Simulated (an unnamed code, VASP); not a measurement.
# One calculation of BN, two programs

Contents of POSCAR:

```
BN
1.0
    2.5439665232      0.0000000000      0.0000000000
   -1.2719832616      2.2031396355      0.0000000000
    0.0000000000      0.0000000000      4.2077449317
B N
2 2
Direct
    0.6666666667      0.3333333333      0.9997995909
    0.3333333333      0.6666666667      0.4997995909
    0.6186102235      0.2372204469      0.6071214572
    0.2852768901      0.5705537802      0.1071214572
```

Contents of INCAR.step1:

```
  ALGO = Normal
  EDIFF = 1E-4
  ENCUT = 520
  GGA = PE
  ISMEAR = 0
  LASPH = T
  LCHARG = F
  LREAL = F
  LWAVE = T
  NBANDS = 16
  NELM = 80
  PREC = Accurate
  SIGMA = 0.05
```

Contents of INCAR.step2:

```
  ALGO = Normal
  EDIFF = 1E-6
  ENCUT = 520
  ISIF = 2
  ISMEAR = 0
  ISTART = 1
  LASPH = T
  LCHARG = F
  LMIXTAU = T
  LREAL = F
  LWAVE = F
  METAGGA = R2SCAN
  NBANDS = 16
  NELM = 80
  PREC = Accurate
  SIGMA = 0.05
```

File KPOINTS:

```
k-points
0
Gamma
  12 12 6
```

Input for the unnamed code:

```yaml
crystal:
  lattice:
    - [2.5439665232, 0.0, 0.0]
    - [-1.2719832616, 2.2031396355, 0.0]
    - [0.0, 0.0, 4.2077449317]
  atoms:
    - { symbol: B, position: [0.6666666667, 0.3333333333, 0.9997995909] }
    - { symbol: B, position: [0.3333333333, 0.6666666667, 0.4997995909] }
    - { symbol: "N", position: [0.6186102235, 0.2372204469, 0.6071214572] }
    - { symbol: "N", position: [0.2852768901, 0.5705537802, 0.1071214572] }
basis:
  ecutwfc: 500
kpoints:
  mp_grid: { grid: [12, 12, 6] }
hamiltonian:
  xc: r2scan
scf:
  occupations: { method: gaussian, width: 0.05 }
output:
  forces: true
  stress: true
  eigenvalues: true
```

Change from the starting cell: all N atoms moved +0.225 Å, as atom 3 towards its neighbour atom 2 (B) at 1.561 Å.

Alike in both runs: task single point; functional r2SCAN; k mesh 12 × 12 × 6; occupations gaussian, width 0.05 eV; no spin polarisation.

|  | VASP | unnamed code |
| --- | --- | --- |
| version | VASP 6.6.1 | unnamed code |
| potentials or method | VASP PAW PBE potentials, release 64 (B, N) | scalar-relativistic, plane waves, PAW |
| plane-wave cutoff (eV) | 520 | 500 |
| valence electrons in the cell | 16 | 16 |

The unnamed code gave:

| Property | Result |
| --- | --- |
| gap on the k mesh at the Fermi level (eV) | 5.13 |
| least direct gap on the mesh (eV) | 7.18 |
| pressure (GPa) | 18.6 |
| traceless stress, the component that is largest in VASP (GPa) | 15.01 |
| rms of the force components (eV/Å) | 4.011 |

Problem. Estimate VASP's values.

Solution. gap on the k mesh at the Fermi level (eV): 5.12; least direct gap on the mesh (eV): 7.17; pressure (GPa): 19.4; traceless stress, the component that is largest in VASP (GPa): 14.88; rms of the force components (eV/Å): 4.001.

VASP's potentials were made for PBE, not for r2SCAN. Atom by atom the forces differ by 0.010 eV/Å (rms over components).

Time and hardware:

|  | unnamed code | VASP |
| --- | --- | --- |
| wall time | 18 s | not given |
| run on | 1 thread | 1 core |
| processor | Arm Neoverse V2 | Intel Xeon 8259CL |
| launch command | `dft run input.yaml --threads 1 --pin off --max-ram 2560MiB --backend cpu --events-out ev --progress --plain --runs-dir out` | `mpirun -np 1 vasp_std > vasp.out` |

Each time is that of a single run on a host shared with other jobs, which can slow it. A time includes anything else that the run computed. The unnamed code was a development build. These times show the scale of the cost.
